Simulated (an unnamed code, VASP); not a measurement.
One calculation of Mg3Al3Pd2, two programs

The input INCAR:

```
  PREC = Accurate
  ENCUT = 600
  EDIFF = 1E-7
  ISMEAR = 0
  SIGMA = 0.1
  LREAL = False
  LASPH = True
  NELM = 60
  ALGO = Fast
  ISIF = 3
  LWAVE = False
  LCHARG = False
  GGA = PE
  IBRION = 2
  NSW = 90
  EDIFFG = -0.04
```

File KPOINTS:

```
regular mesh
0
Gamma
  4 4 4
```

File POSCAR:

```
Mg3Al3Pd2
1.0
    5.1886543900      0.0000000000      0.0000000000
    0.0000000000      5.1886543900      0.0000000000
    0.0000000000      0.0000000000      5.1886543900
Mg Al Pd
3 3 2
Direct
    0.5000000000      0.0000000000      0.0000000000
    0.0000000000      0.5000000000      0.0000000000
    0.0000000000      0.0000000000      0.5000000000
    0.0000000000      0.5000000000      0.5000000000
    0.5000000000      0.0000000000      0.5000000000
    0.5000000000      0.5000000000      0.0000000000
    0.0000000000      0.0000000000      0.0000000000
    0.5000000000      0.5000000000      0.5000000000
```

Input for the unnamed code:

```yaml
crystal:
  lattice:
    - [5.18865439, 0.0, 0.0]
    - [0.0, 5.18865439, 0.0]
    - [0.0, 0.0, 5.18865439]
  atoms:
    - { symbol: Mg, position: [0.5, 0.0, 0.0] }
    - { symbol: Mg, position: [0.0, 0.5, 0.0] }
    - { symbol: Mg, position: [0.0, 0.0, 0.5] }
    - { symbol: Al, position: [0.0, 0.5, 0.5] }
    - { symbol: Al, position: [0.5, 0.0, 0.5] }
    - { symbol: Al, position: [0.5, 0.5, 0.0] }
    - { symbol: Pd, position: [0.0, 0.0, 0.0] }
    - { symbol: Pd, position: [0.5, 0.5, 0.5] }
basis:
  ecutwfc: 420
kpoints:
  mp_grid: { grid: [4, 4, 4] }
hamiltonian:
  xc: pbe
scf:
  occupations: { method: gaussian, width: 0.1 }
  lower_state_search: "off"
output:
  forces: true
  stress: true
  eigenvalues: true
relax:
  adjacent_minimum: "off"
  f_tol: 0.04
  max_steps: 70
  cell: { stress_tol: 0.4 }
```

Alike in both runs: task relaxation of cell and atoms; functional PBE; k mesh 4 × 4 × 4; occupations gaussian, width 0.1 eV; no spin polarisation.

|  | VASP | unnamed code |
| --- | --- | --- |
| version | VASP 6.6.1 | unnamed code |
| potentials or method | VASP PAW PBE potentials, release 64 (Mg, Al, Pd), cutoff 600 eV | scalar-relativistic, plane waves, PAW |
| valence electrons in the cell | 35 | 75 |

```csv
,VASP,unnamed code,unnamed code less VASP
"gap on the k mesh at the Fermi level, each at its own relaxed structure (eV)",none,none,-
relaxed volume (Å³/atom),20.31,20.24,-0.070
relaxed length of the cell vector where the two differ most in proportion (Å),5.457,5.451,-0.0062
```

A gap of «none» marks a metal or a gap that the smearing closes. VASP's potentials hold 35 valence electrons a cell and the unnamed code's 75, so a difference there can come from the potentials and not from the codes.

Noted on VASP's run: the volume moved by over 15 %.

Time and hardware:

|  | unnamed code | VASP |
| --- | --- | --- |
| wall time | 5.8 s | not given |
| run on | 1 thread | 1 core |
| processor | AMD EPYC 9R45 (Zen 5) | Intel Xeon 6975P-C (Granite Rapids) |
| launch command | `dft run input.yaml --threads 1 --pin off --max-ram 2560MiB --backend cpu --events-out ev --progress --plain --runs-dir out` | `mpirun -np 1 vasp_std > vasp.out` |

Each run was timed once on a host shared with other jobs, which can slow it. The unnamed code's time covers its whole relaxation, of 4 steps. The unnamed code was a development build.
